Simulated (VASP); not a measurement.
# CoPtO2 (P1) in VASP: density of states with PBE+U

Aim: the density of states of CoPtO2 with PBE+U.

Program: VASP 6.6.1. These are calculated values, not measurements. Logs are shortened: lines on timing, memory, paths and dates and some standing lists are left out, and cuts for length are marked.

### Step 1. The cell of the first run

The typed cell holds 4 atoms: a = 2.843 Å, b = 2.854 Å, c = 6.221 Å, α = 103.29°, β = 103.31°, γ = 60.30°.

### Step 2. Density of states, PBE+U, collinear spin, ferrimagnetic start

The input, POSCAR:

```
CoPtO2
1.0
    1.4251220000      2.4598010000     -0.0031300000
   -1.4364120000      2.4663190000     -0.0023070000
    0.0020390000     -1.6486150000      5.9990660000
Pt Co O
1 1 2
Direct
    0.8829160000      0.9763090000      0.9834750000
    0.5164760000      0.6051490000      0.5287060000
    0.0274840000      0.1181740000      0.3363050000
    0.9445070000      0.9421360000      0.6827600000
```

The input, INCAR.step1:

```
SYSTEM = CoPtO2
  PREC = Accurate
  ENCUT = 520
  EDIFF = 1E-7
  ISMEAR = -1
  SIGMA = 0.1
  LREAL = .FALSE.
  LASPH = .TRUE.
  NELM = 150
  ALGO = Normal
  ISIF = 2
  LWAVE = .FALSE.
  LCHARG = .TRUE.
  ISPIN = 2
  MAGMOM = -0.11 2.28 -0.12 -0.02
  LMAXMIX = 4
  LDAU = .TRUE.
  LDAUTYPE = 1
  LDAUL = -1 2 -1
  LDAUU = 0 5.68 0
  LDAUJ = 0 0.5 0
  LDAUPRINT = 1
  GGA = PE
  NBANDS = 28
```

The input, KPOINTS.step1:

```
Automatic mesh
0
Gamma
  7 7 3
  0.5 0.5 0.5
```

The input, INCAR.step2:

```
SYSTEM = CoPtO2
  PREC = Accurate
  ENCUT = 520
  EDIFF = 1E-7
  ISMEAR = -5
  SIGMA = 0.1
  LREAL = .FALSE.
  LASPH = .TRUE.
  NELM = 150
  ALGO = Normal
  ISIF = 2
  LWAVE = .FALSE.
  LCHARG = .FALSE.
  ISPIN = 2
  MAGMOM = -0.11 2.28 -0.12 -0.02
  LORBIT = 10
  LMAXMIX = 4
  LDAU = .TRUE.
  LDAUTYPE = 1
  LDAUL = -1 2 -1
  LDAUU = 0 5.68 0
  LDAUJ = 0 0.5 0
  LDAUPRINT = 1
  GGA = PE
  NBANDS = 28
  NEDOS = 2001
  ICHARG = 11
```

The input, KPOINTS.step2:

```
Automatic mesh
0
G
  11 11 5
  0 0 0
```

Potentials or basis: VASP PAW PBE potentials, release 64 (Pt, Co, O).

Started as:

```
$ cat potpaw_PBE.64/Pt/POTCAR potpaw_PBE.64/Co/POTCAR potpaw_PBE.64/O/POTCAR > POTCAR
$ cp INCAR.step1 INCAR
$ cp KPOINTS.step1 KPOINTS
$ mpirun -np 1 vasp_std > vasp.out
$ cp INCAR.step2 INCAR
$ cp KPOINTS.step2 KPOINTS
$ mpirun -np 1 vasp_std > vasp.out
```

OUTCAR:

```text
SYSTEM = CoPtO2
   PREC = Accurate
   ENCUT = 520
   EDIFF = 1E-7
   ISMEAR = -5
   LREAL = .FALSE.
   LASPH = .TRUE.
   NELM = 150
   ISIF = 2
   ISPIN = 2
   LORBIT = 10
   GGA = PE
   ICHARG = 11

 ion  position               nearest neighbor table
   1  0.883  0.976  0.983-   4 1.89   3 2.12   2 2.93
   2  0.516  0.605  0.529-   4 1.80   3 1.87   4 1.88   3 1.88   4 2.00   3 2.38   1 2.93
   3  0.027  0.118  0.336-   2 1.87   2 1.88   1 2.12   2 2.38
   4  0.945  0.942  0.683-   2 1.80   2 1.88   1 1.89   2 2.00

  LATTYP: Found a triclinic cell.
 ALAT       =     2.8541223109
 B/A-ratio  =     1.0025994789
 C/A-ratio  =     2.1798200973
 COS(alpha) =     0.0006539969
 COS(beta)  =     0.2299270562
 COS(gamma) =     0.5052429989

  Lattice vectors:

 A1 = (   1.4364120000,  -2.4663190000,   0.0023070000)
 A2 = (   2.8615340000,  -0.0065180000,  -0.0008230000)
 A3 = (   0.0020390000,  -1.6486150000,   5.9990660000)

Analysis of symmetry for initial positions (statically):
=====================================================================
 Subroutine PRICEL returns:
 Original cell was already a primitive cell.

 Routine SETGRP: Setting up the symmetry group for a
 triclinic supercell.

 Subroutine GETGRP returns: Found  1 space group operations
 (whereof  1 operations were pure point group operations)
 out of a pool of  2 trial point group operations.

The static configuration has the point symmetry C_1 .

Analysis of symmetry for dynamics (positions and initial velocities):
=====================================================================
 Subroutine PRICEL returns:
 Original cell was already a primitive cell.

 Routine SETGRP: Setting up the symmetry group for a
 triclinic supercell.

 Subroutine GETGRP returns: Found  1 space group operations
 (whereof  1 operations were pure point group operations)
 out of a pool of  2 trial point group operations.

The dynamic configuration has the point symmetry C_1 .

Analysis of structural, dynamic, and magnetic symmetry:
=====================================================================
 Subroutine PRICEL returns:
 Original cell was already a primitive cell.

 Routine SETGRP: Setting up the symmetry group for a
 triclinic supercell.

 Subroutine GETGRP returns: Found  1 space group operations
 (whereof  1 operations were pure point group operations)
 out of a pool of  2 trial point group operations.

The overall configuration has the point symmetry C_1 .

 Subroutine INISYM returns: Found  1 space group operations
 (whereof  1 operations are pure point group operations),
 and found     1 'primitive' translations

----------------------------------------------------------------------------------------

                                     Primitive cell

  volume of cell :      42.2691

  direct lattice vectors                    reciprocal lattice vectors
     1.425122000  2.459801000 -0.003130000     0.349943349  0.203863247  0.055905115
    -1.436412000  2.466319000 -0.002307000    -0.348986180  0.202261171  0.055702402
     0.002039000 -1.648615000  5.999066000     0.000048376  0.000184147  0.166743204

  length of vectors
     2.842816116  2.854122311  6.221473173     0.408834872  0.407189996  0.166743313

  position of ions in fractional coordinates (direct lattice)
     0.882916000  0.976309000  0.983475000
     0.516476000  0.605149000  0.528706000
     0.027484000  0.118174000  0.336305000
     0.944507000  0.942136000  0.682760000

  ion indices of the primitive-cell ions
   primitive index   ion index
                 1           1
[... 84 lines left out ...]
   ISYM   =      2    0-nonsym 1-usesym 2-fastsym
   POTIM  = 0.5000    time-step for ionic-motion
   TEBEG  =    0.0;   TEEND  =   0.0 temperature during run
   PSTRESS=    0.0 pullay stress
   NELECT =      31.0000    total number of electrons
   NUPDOWN=      -1.0000    fix difference up-down
   EMIN   =  10.00;   EMAX   =-10.00  energy-range for DOS
   EFERMI =   0.00;   METHOD = LEGACY
   ISMEAR =    -5;   SIGMA  =   0.10  broadening in eV -4-tet -1-fermi 0-gaus
   EFERMI_NEDOS =   21; number of points for ismear=-14 and -15
   IALGO  =     38    algorithm
   IMIX   =      4    mixing-type and parameters
     AMIX     =   0.40;   BMIX     =  1.00
     AMIX_MAG =   1.60;   BMIX_MAG =  1.00
  volume/ion in A,a.u.               =      10.57        71.31
  Fermi-wavevector in a.u.,A,eV,Ry     =   1.476344  2.789886 29.655144  2.179592
  Thomas-Fermi vector in A             =   2.590882
   LORBIT       =     10    0 simple, 1 ext, 2 COOP (PROOUT), +10 PAW based schemes
 LDA+U is selected, type is set to LDAUTYPE =  1
   angular momentum for each species LDAUL =    -1    2   -1
   U (eV)           for each species LDAUU =   0.0  5.7  0.0
   J (eV)           for each species LDAUJ =   0.0  0.5  0.0
   GGA     = PE    functional components
   LHFCALC =     F    Hartree Fock is set to
   AEXX    =    0.0000 exact exchange contribution
   IVDW    =     0    specifies the selected vdW correction
   LEPSILON=     F    determine dielectric tensor
   LRPA    =     F    only Hartree local field effects (RPA)
 spin polarized calculation
 Fermi weights with tetrahedron method with Bloechl corrections
  energy-cutoff  :      520.00
  volume of cell :       42.27
 maximum number of plane-waves:      1155
 NGX is ok and might be reduce to    24

atom =   2  type =  2  l = 2

 onsite density matrix

spin component  1

  0.9719  0.0018 -0.0036  0.0235 -0.0060
  0.0018  1.0059  0.0086 -0.0088 -0.0130
 -0.0036  0.0086  0.9679  0.0057 -0.0075
  0.0235 -0.0088  0.0057  0.9026 -0.0010
 -0.0060 -0.0130 -0.0075 -0.0010  0.9968

spin component  2

  0.8616  0.0562  0.0316  0.1299  0.2488
  0.0562  0.1595 -0.1436  0.0453 -0.0197
  0.0316 -0.1436  0.9491 -0.0079 -0.0508
  0.1299  0.0453 -0.0079  0.3032  0.0555
  0.2488 -0.0197 -0.0508  0.0555  0.2309

 occupancies and eigenvectors

  o =  0.0843  v =  0.0000  0.0000  0.0000  0.0000  0.0000  0.2232 -0.7350 -0.1637  0.1652 -0.5966      0.0000  0.0000  0.0000  0.0000  0.0000  0.0000  0.0000  0.0000  0.0000  0.0000
  o =  0.1805  v =  0.0000  0.0000  0.0000  0.0000  0.0000 -0.2416 -0.6192 -0.0559  0.1509  0.7296      0.0000  0.0000  0.0000  0.0000  0.0000  0.0000  0.0000  0.0000  0.0000  0.0000
  o =  0.2805  v =  0.0000  0.0000  0.0000  0.0000  0.0000 -0.2005  0.2072  0.0590  0.9521 -0.0829      0.0000  0.0000  0.0000  0.0000  0.0000  0.0000  0.0000  0.0000  0.0000  0.0000
  o =  0.8939  v =  0.2924 -0.0864  0.0978 -0.9473  0.0043  0.0000  0.0000  0.0000  0.0000  0.0000      0.0000  0.0000  0.0000  0.0000  0.0000  0.0000  0.0000  0.0000  0.0000  0.0000
  o =  0.9655  v =  0.1731 -0.1006  0.9405  0.1607  0.2225  0.0000  0.0000  0.0000  0.0000  0.0000      0.0000  0.0000  0.0000  0.0000  0.0000  0.0000  0.0000  0.0000  0.0000  0.0000
  o =  0.9771  v =  0.8515  0.2362 -0.2473  0.2173  0.3328  0.0000  0.0000  0.0000  0.0000  0.0000      0.0000  0.0000  0.0000  0.0000  0.0000  0.0000  0.0000  0.0000  0.0000  0.0000
  o =  0.9773  v =  0.0000  0.0000  0.0000  0.0000  0.0000 -0.3314 -0.1828  0.9033 -0.1012 -0.1747      0.0000  0.0000  0.0000  0.0000  0.0000  0.0000  0.0000  0.0000  0.0000  0.0000
  o =  0.9818  v =  0.0000  0.0000  0.0000  0.0000  0.0000 -0.8613  0.0054 -0.3881 -0.1822 -0.2728      0.0000  0.0000  0.0000  0.0000  0.0000  0.0000  0.0000  0.0000  0.0000  0.0000
  o =  0.9904  v = -0.3922  0.5538 -0.0087 -0.1692  0.7147  0.0000  0.0000  0.0000  0.0000  0.0000      0.0000  0.0000  0.0000  0.0000  0.0000  0.0000  0.0000  0.0000  0.0000  0.0000
  o =  1.0181  v =  0.0746  0.7874  0.2112 -0.0296 -0.5735  0.0000  0.0000  0.0000  0.0000  0.0000      0.0000  0.0000  0.0000  0.0000  0.0000  0.0000  0.0000  0.0000  0.0000  0.0000

 number of electron      31.0000001 magnetization       2.0709635

 Free energy of the ion-electron system (eV)
  ---------------------------------------------------
  ext. energy  EPLUGINS =         0.00000000
  ---------------------------------------------------
  free energy    TOTEN  =       -22.19770694 eV

  energy without entropy =      -22.19770694  energy(sigma->0) =      -22.19770694

 E-fermi :   7.7447     XC(G=0): -12.4895

 val. band max:        7.8587252091   @ k =   0.4545   0.4545   0.0000
 cond. band min:       7.7033129745   @ k =  -0.4545   0.1818   0.2000
 fundamental gap:     -0.1554122346
 Fermi energy:         7.7446574995

 spin component 1

 k-point     1 :       0.0000    0.0000    0.0000
  band No.  band energies     occupation
      1     -12.9028      1.00000
      2     -10.5044      1.00000
      3      -1.4519      1.00000
      4       0.0409      1.00000
      5       0.4456      1.00000
      6       1.2677      1.00000
[... 1433 lines left out ...]
     26      23.9907      0.00000
     27      26.1856      0.00000

 [... further k-points ...]

 [bands above 27 left out]

------------------------ aborting loop because EDIFF is reached ----------------------------------------

  FORCE on cell =-STRESS in cart. coord.  units (eV):
  Direction    XX          YY          ZZ          XY          YZ          ZX
  --------------------------------------------------------------------------------------
  -------------------------------------------------------------------------------------
  Total        4.1670307      5.6141452      6.6230065      1.1056275     -0.8032371     -0.5968901
  in kB      157.9478774    212.7995644    251.0396232     41.9079015    -30.4460418    -22.6246293
  external PRESSURE =     207.2623550 kB  Pullay stress =       0.0000000 kB

 VOLUME and BASIS-vectors are now :
 -----------------------------------------------------------------------------
  energy-cutoff  :      520.00
  volume of cell :       42.27
      direct lattice vectors                 reciprocal lattice vectors
     1.425122000  2.459801000 -0.003130000     0.349943349  0.203863247  0.055905115
    -1.436412000  2.466319000 -0.002307000    -0.348986180  0.202261171  0.055702402
     0.002039000 -1.648615000  5.999066000     0.000048376  0.000184147  0.166743204

 POSITION                                       TOTAL-FORCE (eV/Angst)
 -----------------------------------------------------------------------------------
     -0.14211      2.95832      5.89492         0.448040      1.425764      4.604852
     -0.13212      1.89129      3.16873         1.447067     -1.280674     -2.719550
     -0.12989     -0.19538      2.01716        -0.455640      0.347126     -1.916930
     -0.00587      3.52130      4.09079        -1.439467     -0.492215      0.031628
 -----------------------------------------------------------------------------------
    total drift:                                0.001154     -0.000805      0.000905

  FREE ENERGIE OF THE ION-ELECTRON SYSTEM (eV)
  ---------------------------------------------------
  free  energy   TOTEN  =       -22.1977069431 eV

  energy  without entropy=      -22.1977069431  energy(sigma->0) =      -22.19770694

 total charge

# of ion       s       p       d       tot
------------------------------------------
    1        0.643   0.563   7.999   9.205
    2        0.430   0.649   7.305   8.384
    3        1.570   3.403   0.000   4.973
    4        1.571   3.532   0.000   5.103
--------------------------------------------------
tot          4.215   8.147  15.304  27.665

 magnetization (x)

# of ion       s       p       d       tot
------------------------------------------
    1        0.003   0.004  -0.147  -0.141
    2        0.019   0.024   2.334   2.377
    3        0.009  -0.127   0.000  -0.118
    4        0.010  -0.035   0.000  -0.024
--------------------------------------------------
tot          0.040  -0.134   2.186   2.093
```

Wall time 22 min (1 thread of AMD EPYC 7R13 (Zen 3), shared host); peak memory 0.58 GiB.

What came out:

```
Net moment                                            : 2.07 μB per cell
Site moments                                          : Pt -0.14; Co +2.38; O -0.12, -0.02 μB
Valence electrons inside the program's atomic spheres : Pt 9.21; Co 8.38; O 4.97, 5.10
```

Eigenvalues of the final occupation matrices:
| site | spin | trace | eigenvalues |
| --- | --- | --- | --- |
| site 2 d | 1 | 4.85 | 0.89 0.97 0.98 0.99 1.02 |
| site 2 d | 2 | 2.50 | 0.08 0.18 0.28 0.98 0.98 |

Caveat: the k points lie up to 0.37 Å⁻¹ apart; spin-orbit coupling is left out, which moves the levels of the heavy elements; a cell with one magnetic atom can't hold antiferromagnetic order, which such compounds often take; tetrahedron occupations give inexact forces and stress in metals. The state reached can hang on the start; a lower one may exist.
